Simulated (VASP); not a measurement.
Here is a VASP 6.6.1 calculation.

Contents of INCAR:

```
SYSTEM = Mn3Cu
  PREC = Accurate
  ENCUT = 520
  EDIFF = 1E-6
  ISMEAR = 0
  SIGMA = 0.1
  LREAL = .FALSE.
  LASPH = .TRUE.
  NELM = 60
  ALGO = Fast
  ISIF = 2
  LWAVE = .FALSE.
  LCHARG = .TRUE.
  GGA = PS
  LELF = .TRUE.
  LVHAR = .TRUE.
  NBANDS = 33
```

Contents of KPOINTS:

```
regular mesh
0
G
  12 12 12
  0 0 0
```

POSCAR

```
Mn3Cu
1.0
    3.4823879964      0.0000000000      0.0000000000
    0.0000000000      3.4823879964      0.0000000000
    0.0000000000      0.0000000000      3.4823879964
Mn Cu
3 1
Direct
    0.0000000000      0.5000000000      0.5000000000
    0.5000000000      0.0000000000      0.5000000000
    0.5000000000      0.5000000000      0.0000000000
    0.0000000000      0.0000000000      0.0000000000
```

Potentials or basis: VASP PAW PBE potentials, release 64 (Mn_pv, Cu).

Command:

```bash
$ cat potpaw_PBE.64/Mn_pv/POTCAR potpaw_PBE.64/Cu/POTCAR > POTCAR
$ mpirun -np 1 vasp_std > vasp.out
```

(1) Predict the pressure.

(2) Predict the band gap on the k mesh.

Results:

(1) -0.5 GPa.

(2) zero (bands 25 and 26 overlap by 1.35 eV).

Caveat: the PAW data sets were made with another functional, which shifts forces and pressure a little; the run has no spin polarisation.

The PBEsol single point behind this (4 atoms in its input) took 82 s (wall time) on one MPI rank of AMD EPYC 9R45 (Zen 5). The host was shared with other jobs.
